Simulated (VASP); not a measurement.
Input of a VASP 6.6.1 run:

File INCAR:

```
PREC = Accurate
ENCUT = 520
EDIFF = 1E-6
ISMEAR = -1
SIGMA = 0.05
LREAL = Auto
LASPH = T
NELM = 150
ALGO = Normal
ISIF = 2
LWAVE = F
LCHARG = F
ISPIN = 2
MAGMOM = 0 0 0 0 0 0 0 0 0 0 0 0 0 0 0 0 0 0 0 0 0 0 0 0 0 0 0 0 0 0 0 0 0 0 0 0 0 0 0 0 0 0 0 0 0 0 0 0 0 0 0 0 0 0 0 0 0 0 0 0 0 0 0 0 0 0 0 0 0 0 0 0 0 0 0 0 0 0 0 0 0 0 0 0 0 0 0 0 0 0 0 0 0 0 0 0 0 0 0 0 0 0 0 0 0 0 0 0 0 0 0 0 0 0 0 0 0 0 0 0 0 0 0 0 0 0 0 0 0 0 0 0 0 0 0 0 0 0 0 0 0 0 0 0 0 0 0 0.167 0.167 0 0 0 0 0 0 0 0 0 0 0 0 0 0 0 0 0 0 0 0 0 0 0 0 0 0.167 0 0 0.167 0 0 0 0 0 0 0 0 0 0 0 0 0 0 0 0 0 0 0 0 0 0 0 0.167 0 0 0 0 0 0 0 0 0.167 0 0 0 0
LORBIT = 11
GGA = PS
NELECT = 857.0
NBANDS = 546
LUSENCCL = F
```

File KPOINTS:

```
regular mesh
0
Gamma
  1 1 1
```

POSCAR

```
Mg108O107
1.0
   12.6432110000      0.0000000000      0.0000000000
    0.0000000000     12.6432110000      0.0000000000
    0.0000000000      0.0000000000     12.6432110000
O Mg
107 108
Direct
    0.1666250000      0.9998510000      0.9997590000
    0.1667160000      0.9998220000      0.3332050000
    0.1667270000      0.9998520000      0.6663000000
    0.1667090000      0.3332890000      0.9997660000
    0.1669950000      0.3335810000      0.3335000000
    0.1669870000      0.3335980000      0.6660420000
[... 207 lines left out ...]
    0.6673830000      0.8343610000      0.4997980000
    0.6667880000      0.8332500000      0.8332620000
```

Potentials or basis: VASP PAW PBE potentials, release 64 (O, Mg).

Command:

```console
$ cat potpaw_PBE.64/O/POTCAR potpaw_PBE.64/Mg/POTCAR > POTCAR
$ mpirun -np 1 vasp_gam > vasp.out
```

Problem. Estimate the largest force.

Solution. 0.040 eV/Å.

Problem. What does it give for the net moment?

Solution. 1.00 μB per cell.

Caveat: the k points lie up to 0.50 Å⁻¹ apart; the cell carries a net charge on a neutralising background, which shifts energy and pressure; the PAW data sets were made with another functional, which shifts forces and pressure a little.

The PBEsol single point behind this (215 atoms in its input) took 12 min of wall time on one NVIDIA H100 GPU, with one MPI rank of AMD EPYC 7R13 (Zen 3). The host and GPU were shared with other jobs, which can slow a run.
